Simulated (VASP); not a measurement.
# C: single point with RPBE

C, a sheet with vacuum:

```xyz
2
Lattice="2.4664 0.0000 0.0000 -1.2332 2.1360 0.0000 0.0000 0.0000 23.9071" Properties=species:S:1:pos:R:3 pbc="T T T"
C     0.0000    1.4240    7.5000
C     1.2332    0.7120    7.5000
```

```json
{"Program": "VASP 6.6.1", "Task": "single point", "Functional": "RPBE", "Potentials or basis": "VASP PAW PBE potentials, release 64 (C)", "Cutoff": "520 eV", "k mesh": "24 × 24 × 1", "Occupations": "gaussian, width 0.1 eV", "Spin": "no spin polarisation", "Dipole correction": "yes", "Further INCAR settings": "ALGO = Normal; EDIFF = 1e-06; NBANDS = 11; ISYM = 0; NELMDL = -8"}
```

- Band gap on the k mesh: zero (filled and empty bands touch)

Levels at points of the mesh, in eV from the Fermi level:
```tsv
k point	band 2	band 3	band 4	band 5	band 6	band 7
(0.00, 0.00, 0.00)	-7.61	-3.03	-3.03	3.12	3.85	4.20
(0.50, 0.00, 0.00)	-13.27	-6.42	-2.36	1.70	7.33	10.99
(0.00, 0.50, 0.00)	-13.27	-6.42	-2.36	1.70	7.33	10.99
(0.50, 0.50, 0.00)	-13.27	-6.42	-2.36	1.70	7.33	10.99
```

It took 12 min on 1 thread of Oxide Virtual Turin-like Processor, on a shared host, peak memory 0.42 GiB.
